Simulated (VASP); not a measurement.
Write the native input for VASP 6.6.1 that does the following.

```
Task                    : single point
Functional              : PBEsol
Potentials or basis     : VASP PAW PBE potentials, release 64 (Tb, P)
Cutoff                  : 520 eV
k mesh                  : 10 × 10 × 10
Occupations             : gaussian, width 0.05 eV
Spin                    : collinear spin, ferromagnetic start
Starting moments        : [6.54, 0.0] μB
Dipole correction       : no
k mesh for the DOS      : 15 × 15 × 15
Occupations for the DOS : tetrahedron
Further INCAR settings  : ALGO = Normal; EDIFF = 1e-07; NBANDS = 23
```

TbP:

```xyz
2
Lattice="0.0000 2.7888 2.7888 2.7888 0.0000 2.7888 2.7888 2.7888 0.0000" Properties=species:S:1:pos:R:3 pbc="T T T"
Tb    2.7888    2.7888    2.7888
P     0.0000    0.0000    0.0000
```

These files were run (other wordings do the same):

POSCAR

```
TbP
1.0
    0.0000000000      2.7887936560      2.7887936560
    2.7887936560      0.0000000000      2.7887936560
    2.7887936560      2.7887936560      0.0000000000
Tb P
1 1
Direct
    0.5000000000      0.5000000000      0.5000000000
    0.0000000000      0.0000000000      0.0000000000
```

INCAR.step1

```
SYSTEM = TbP
ALGO = Normal ; EDIFF = 1E-7
ENCUT = 520 ; GGA = PS
ISIF = 2 ; ISMEAR = 0
ISPIN = 2 ; LASPH = .TRUE.
LCHARG = .TRUE. ; LMAXMIX = 6
LREAL = .FALSE. ; LWAVE = .FALSE.
MAGMOM = 6.54 0 ; NBANDS = 23
NELM = 150 ; PREC = Accurate
SIGMA = 0.05
```

KPOINTS.step1

```
k-points
0
G
  10 10 10
  0 0 0
```

INCAR.step2

```
SYSTEM = TbP
ALGO = Normal ; EDIFF = 1E-7
ENCUT = 520 ; GGA = PS
ICHARG = 11 ; ISIF = 2
ISMEAR = -5 ; ISPIN = 2
LASPH = .TRUE. ; LCHARG = .FALSE.
LMAXMIX = 6 ; LORBIT = 11
LREAL = .FALSE. ; LWAVE = .FALSE.
MAGMOM = 6.54 0 ; NBANDS = 23
NEDOS = 2001 ; NELM = 150
PREC = Accurate ; SIGMA = 0.05
```

KPOINTS.step2

```
k-points
0
G
  15 15 15
  0 0 0
```

Potentials or basis: VASP PAW PBE potentials, release 64 (Tb, P).

Command:

```console
$ cat potpaw_PBE.64/Tb/POTCAR potpaw_PBE.64/P/POTCAR > POTCAR
$ cp INCAR.step1 INCAR
$ cp KPOINTS.step1 KPOINTS
$ mpirun -np 1 vasp_std > vasp.out
$ cp INCAR.step2 INCAR
$ cp KPOINTS.step2 KPOINTS
$ mpirun -np 1 vasp_std > vasp.out
```

It gave:

```yaml
Net_moment: 6.00 μB per cell
Site_moments: Tb +5.84; P -0.01 μB
Valence_electrons_inside_the_program's_atomic_spheres: Tb 16.25; P 2.57
```

Caveat: the magnetic or orbital state may not be the lowest.

Run time: 17 min on 1 thread of Intel(R) Xeon(R) Platinum 8259CL CPU @ 2.50GHz (Skylake/Cascade Lake) (shared host), peak memory 0.33 GiB.
